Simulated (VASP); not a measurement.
# Be (P1) in VASP: single point with BLYP

Aim: the single point of Be with BLYP.

Everything below comes from runs of VASP 6.6.1. Logs are shortened: lines on timing, memory, paths and dates and some standing lists are left out, and cuts for length are marked.

**1. The cell of the first run**

The typed cell holds 8 atoms: a = 4.475 Å, b = 4.468 Å, c = 3.528 Å, α = 90.10°, β = 90.09°, γ = 60.01°.

**2. Single point, BLYP**

Input file INCAR:

```
  PREC = Accurate
  ENCUT = 600
  EDIFF = 1E-6
  ISMEAR = -1
  SIGMA = 0.1
  LREAL = F
  LASPH = T
  NELM = 120
  ALGO = Normal
  ISIF = 2
  LWAVE = F
  LCHARG = F
  GGA = B5
  ALDAX = 1.0
  AGGAX = 1.0
  AGGAC = 1.0
  ALDAC = 0.0
  NBANDS = 18
  GGA_COMPAT = F
```

Input file KPOINTS:

```
Automatic mesh
0
Gamma
  5 5 5
  0.5 0.5 0
```

Input file POSCAR:

```
Be
1.0
    2.2395880000      3.8739320000     -0.0034730000
   -2.2326530000      3.8699280000     -0.0040550000
    0.0004560000     -0.0034040000      3.5284640000
Be
8
Direct
    0.2263120000      0.1260140000      0.2481000000
    0.1921590000      0.6770660000      0.2642530000
    0.6576190000      0.2092120000      0.2630450000
    0.7051010000      0.6376820000      0.1989970000
    0.2764360000      0.3494710000      0.6745390000
    0.3085320000      0.8302220000      0.8190380000
    0.8387550000      0.3376710000      0.7615410000
    0.8332270000      0.8279900000      0.7168510000
```

Potentials or basis: VASP PAW PBE potentials, release 64 (Be).

On the command line:

```console
$ cat potpaw_PBE.64/Be/POTCAR > POTCAR
$ mpirun -np 1 vasp_std > vasp.out
```

OUTCAR:

```text
PREC = Accurate
   ENCUT = 600
   EDIFF = 1E-6
   ISMEAR = -1
   LREAL = F
   LASPH = T
   NELM = 120
   ISIF = 2
   GGA = B5

 ion  position               nearest neighbor table
   1  0.226  0.126  0.248-   5 1.88   6 1.92   2 2.09   3 2.14   4 2.17   7 2.28   4 2.32   5 2.32
                             6 2.34   7 2.36   3 2.38
   2  0.192  0.677  0.264-   6 1.89   5 1.96   3 2.09   1 2.09   8 2.12   6 2.22   4 2.22   4 2.28
                             8 2.38   3 2.39
   3  0.658  0.209  0.263-   4 2.04   5 2.08   2 2.09   7 2.13   1 2.14   7 2.14   8 2.18   1 2.38
                             2 2.39
   4  0.705  0.638  0.199-   7 1.93   6 2.04   3 2.04   8 2.11   1 2.17   8 2.21   2 2.22   2 2.28
                             7 2.30   1 2.32
   5  0.276  0.349  0.675-   1 1.88   2 1.96   7 2.01   8 2.07   3 2.08   6 2.28   6 2.31   1 2.32

   6  0.309  0.830  0.819-   2 1.89   1 1.92   4 2.04   8 2.16   7 2.20   2 2.22   5 2.28   7 2.30
                             5 2.31   1 2.34   8 2.37
   7  0.839  0.338  0.762-   4 1.93   5 2.01   3 2.13   3 2.14   8 2.18   6 2.20   1 2.28   8 2.29
                             6 2.30   4 2.30   1 2.36
   8  0.833  0.828  0.717-   5 2.07   4 2.11   2 2.12   6 2.16   3 2.18   7 2.18   4 2.21   7 2.29
                             6 2.37   2 2.38

  LATTYP: Found a triclinic cell.
 ALAT       =     4.4677845278
 B/A-ratio  =     1.0009978777
 C/A-ratio  =     0.7897573505
 COS(alpha) =     0.0002585069
 COS(beta)  =     0.0018078203
 COS(gamma) =     0.4989470402

  Lattice vectors:

 A1 = (   2.2326530000,  -3.8699280000,   0.0040550000)
 A2 = (   4.4722410000,   0.0040040000,   0.0005820000)
 A3 = (   0.0004560000,  -0.0034040000,   3.5284640000)

Analysis of symmetry for initial positions (statically):
=====================================================================
 Subroutine PRICEL returns:
 Original cell was already a primitive cell.

 Routine SETGRP: Setting up the symmetry group for a
 triclinic supercell.

 Subroutine GETGRP returns: Found  1 space group operations
 (whereof  1 operations were pure point group operations)
 out of a pool of  2 trial point group operations.

The static configuration has the point symmetry C_1 .

Analysis of symmetry for dynamics (positions and initial velocities):
=====================================================================
 Subroutine PRICEL returns:
 Original cell was already a primitive cell.

 Routine SETGRP: Setting up the symmetry group for a
 triclinic supercell.

 Subroutine GETGRP returns: Found  1 space group operations
 (whereof  1 operations were pure point group operations)
 out of a pool of  2 trial point group operations.

The dynamic configuration has the point symmetry C_1 .

 Subroutine INISYM returns: Found  1 space group operations
 (whereof  1 operations are pure point group operations),
 and found     1 'primitive' translations

----------------------------------------------------------------------------------------

                                     Primitive cell

  volume of cell :      61.0995

  direct lattice vectors                    reciprocal lattice vectors
     2.239588000  3.873932000 -0.003473000     0.223486098  0.128934516  0.000095504
    -2.232653000  3.869928000 -0.004055000    -0.223717359  0.129335065  0.000153685
     0.000456000 -0.003404000  3.528464000    -0.000037129  0.000275543  0.283409709

  length of vectors
     4.474719613  4.467784528  3.528465671     0.258011927  0.258412538  0.283409845

  position of ions in fractional coordinates (direct lattice)
     0.226312000  0.126014000  0.248100000
     0.192159000  0.677066000  0.264253000
     0.657619000  0.209212000  0.263045000
     0.705101000  0.637682000  0.198997000
     0.276436000  0.349471000  0.674539000
     0.308532000  0.830222000  0.819038000
     0.838755000  0.337671000  0.761541000
     0.833227000  0.827990000  0.716851000

  ion indices of the primitive-cell ions
   primitive index   ion index
                 1           1
                 2           2
                 3           3
                 4           4
                 5           5
                 6           6
                 7           7
                 8           8

----------------------------------------------------------------------------------------

 KPOINTS: Automatic mesh

Automatic generation of k-mesh.
 Grid dimensions read from file:
 generate k-points for:    5    5    5

 Generating k-lattice:

  Cartesian coordinates                     Fractional coordinates (reciprocal lattice)
     0.044697220  0.025786903  0.000019101     0.200000000  0.000000000  0.000000000
    -0.044743472  0.025867013  0.000030737    -0.000000000  0.200000000  0.000000000
    -0.000007426  0.000055109  0.056681942    -0.000000000 -0.000000000  0.200000000

  Length of vectors
     0.051602385  0.051682508  0.056681969

  Shift w.r.t. Gamma in fractional coordinates (k-lattice)
     0.500000000  0.500000000  0.000000000

 Subroutine IBZKPT returns following result:
 ===========================================

 Found     63 irreducible k-points:

 Following reciprocal coordinates:
            Coordinates               Weight
  0.100000  0.100000 -0.000000      2.000000
  0.300000  0.100000  0.000000      2.000000
  0.500000  0.100000  0.000000      2.000000
 -0.300000  0.100000 -0.000000      2.000000
 -0.100000  0.100000  0.000000      2.000000
  0.100000  0.300000  0.000000      2.000000
[... 16 lines left out ...]
 -0.100000  0.300000  0.200000      2.000000
  0.100000  0.500000  0.200000      2.000000
 [... further k-points ...]
   k-points           NKPTS =     63   k-points in BZ     NKDIM =     63   number of bands    NBANDS=     18
   number of dos      NEDOS =    301   number of ions     NIONS =      8
   total plane-waves  NPLWV =  36288
   dimension x,y,z NGX =    36 NGY =   36 NGZ =   28
   dimension x,y,z NGXF=    72 NGYF=   72 NGZF=   56
   ions per type =               8
   NGX,Y,Z   is equivalent  to a cutoff of  13.37, 13.40, 13.19 a.u.
   NGXF,Y,Z  is equivalent  to a cutoff of  26.75, 26.79, 26.38 a.u.
 SYSTEM =  unknown system
   PREC   = accura    normal or accurate (medium, high low for compatibility)
   ISTART =      0    job   : 0-new  1-cont  2-samecut
   ICHARG =      2    charge: 1-file 2-atom 10-const
   ISPIN  =      1    spin polarized calculation?
   LNONCOLLINEAR =      F non collinear calculations
   LSORBIT =      F    spin-orbit coupling
   LASPH  =      T    aspherical Exc in radial PAW
   ENCUT  =  600.0 eV  44.10 Ry    6.64 a.u.   8.94  8.92  7.05*2*pi/ulx,y,z
   NELM   =    120;   NELMIN=  2; NELMDL= -5     # of ELM steps
   EDIFF  = 0.1E-05   stopping-criterion for ELM
   LREAL  =      F    real-space projection
   EDIFFG = 0.1E-04   stopping-criterion for IOM
   NSW    =      0    number of steps for IOM
   IBRION =     -1    ionic relax: 0-MD 1-quasi-New 2-CG
   NFREE  =      0    steps in history (QN), initial steepest desc. (CG)
   ISIF   =      2    stress and relaxation
   ISYM   =      2    0-nonsym 1-usesym 2-fastsym
   POTIM  = 0.5000    time-step for ionic-motion
   TEBEG  =    0.0;   TEEND  =   0.0 temperature during run
   PSTRESS=    0.0 pullay stress
   NELECT =      16.0000    total number of electrons
   NUPDOWN=      -1.0000    fix difference up-down
   EMIN   =  10.00;   EMAX   =-10.00  energy-range for DOS
   EFERMI =   0.00;   METHOD = LEGACY
   ISMEAR =    -1;   SIGMA  =   0.10  broadening in eV -4-tet -1-fermi 0-gaus
   EFERMI_NEDOS =   21; number of points for ismear=-14 and -15
   IALGO  =     38    algorithm
   IMIX   =      4    mixing-type and parameters
     AMIX     =   0.40;   BMIX     =  1.00
     AMIX_MAG =   1.60;   BMIX_MAG =  1.00
  volume/ion in A,a.u.               =       7.64        51.54
  Fermi-wavevector in a.u.,A,eV,Ry     =   1.047375  1.979252 14.925520  1.096995
  Thomas-Fermi vector in A             =   2.182253
   LORBIT       =      0    0 simple, 1 ext, 2 COOP (PROOUT), +10 PAW based schemes
   GGA     = B5    functional components
   LHFCALC =     F    Hartree Fock is set to
   AEXX    =    0.0000 exact exchange contribution
   IVDW    =     0    specifies the selected vdW correction
   LEPSILON=     F    determine dielectric tensor
   LRPA    =     F    only Hartree local field effects (RPA)
 non-spin polarized calculation
  energy-cutoff  :      600.00
  volume of cell :       61.10
 maximum number of plane-waves:      2055
   NGX = 17   NGY = 17   NGZ = 15

 number of electron      16.0000000 magnetization

 Free energy of the ion-electron system (eV)
  ---------------------------------------------------
  ext. energy  EPLUGINS =         0.00000000
  ---------------------------------------------------
  free energy    TOTEN  =       -23.29800883 eV

  energy without entropy =      -23.27174393  energy(sigma->0) =      -23.28487638

 E-fermi :   7.7010     XC(G=0): -10.1340

 val. band max:        7.6821804561   @ k =   0.3000  -0.3000   0.4000
 cond. band min:       7.7085286182   @ k =   0.3000   0.3000  -0.0000
 fundamental gap:      0.0263481621
 Fermi energy:         7.7009919136

 k-point     1 :       0.1000    0.1000   -0.0000
  band No.  band energies     occupation
      1      -3.6245      2.00000
      2       1.9097      2.00000
      3       2.2912      2.00000
      4       2.6078      2.00000
      5       3.2739      2.00000
      6       4.7018      2.00000
[... 10 lines left out ...]
     17      15.2709      0.00000
     18      15.4261      0.00000

 k-point     2 :       0.3000    0.1000    0.0000
  band No.  band energies     occupation
      1      -3.1940      2.00000
      2       0.3384      2.00000
      3       1.1229      2.00000
      4       3.0326      2.00000
      5       3.8044      2.00000
      6       5.2248      2.00000
[... 10 lines left out ...]
     17      15.3257      0.00000
     18      16.4604      0.00000
[... 442 lines left out ...]
 k-point    24 :       0.1000    0.5000    0.2000
  band No.  band energies     occupation
      1      -1.8509      2.00000
      2      -1.1093      2.00000
      3       1.0396      2.00000
      4       2.9801      2.00000
      5       3.3979      2.00000
      6       4.0091      2.00000
[... 10 lines left out ...]
     17      15.5400      0.00000
     18      16.9993      0.00000

 [... further k-points ...]
[... 5 lines left out ...]
  --------------------------------------------------------------------------------------
  -------------------------------------------------------------------------------------
  Total        2.7905411      5.1111064      7.0047701     -1.4145279      0.4552539     -1.3760655
  in kB       73.1747731    134.0256377    183.6821040    -37.0923604     11.9378632    -36.0837831
  external PRESSURE =     130.2941716 kB  Pullay stress =       0.0000000 kB

 VOLUME and BASIS-vectors are now :
 -----------------------------------------------------------------------------
  energy-cutoff  :      600.00
  volume of cell :       61.10
      direct lattice vectors                 reciprocal lattice vectors
     2.239588000  3.873932000 -0.003473000     0.223486098  0.128934516  0.000095504
    -2.232653000  3.869928000 -0.004055000    -0.223717359  0.129335065  0.000153685
     0.000456000 -0.003404000  3.528464000    -0.000037129  0.000275543  0.283409709

 POSITION                                       TOTAL-FORCE (eV/Angst)
 -----------------------------------------------------------------------------------
      0.22561      1.36354      0.87411        -1.147991     -0.373894     -0.228296
     -1.08118      3.36371      0.92899        -0.394787     -1.032987      0.145594
      1.00582      3.35631      0.92501         1.123257     -0.815164     -0.681135
      0.15550      5.19862      0.69712        -0.684006      0.641929      1.519189
     -0.16084      2.42103      2.37771         0.931471      1.468732      2.381631
     -1.16224      4.40534      2.88551         0.589244      0.724230     -2.604354
      1.12491      4.55345      2.68279         0.311406     -0.768431     -0.933510
      0.01780      6.42969      2.52313        -0.728594      0.155585      0.400882
 -----------------------------------------------------------------------------------
    total drift:                                0.000010     -0.000008     -0.000005

  FREE ENERGIE OF THE ION-ELECTRON SYSTEM (eV)
  ---------------------------------------------------
  free  energy   TOTEN  =       -23.2980088253 eV

  energy  without entropy=      -23.2717439259  energy(sigma->0) =      -23.28487638
```

Wall time 74 s (1 thread of Intel Xeon (Emerald Rapids), shared host); peak memory 0.21 GiB.

Results:

- Free energy: -23.2980 eV
- Pressure: 13.0 GPa
- Largest force: 2.949 eV/Å
- Band gap on the k mesh: zero (bands 8 and 9 overlap by 0.76 eV)

Forces on the atoms (eV/Å):
```
Be  -1.148 -0.374 -0.228
Be  -0.395 -1.033  0.146
Be   1.123 -0.815 -0.681
Be  -0.684  0.642  1.519
Be   0.931  1.469  2.382
Be   0.589  0.724 -2.604
Be   0.311 -0.768 -0.934
Be  -0.729  0.156  0.401
```

Stress tensor (GPa, compression positive):
```
 7.32 -3.71 -3.61
-3.71 13.40  1.19
-3.61  1.19 18.37
```

Caveat: the stress differs along the axes, from 7 to 18 GPa; the PAW data sets were made with another functional, which shifts forces and pressure a little.

The gap in the log of VASP goes by the Fermi energy; the results here count the filled bands.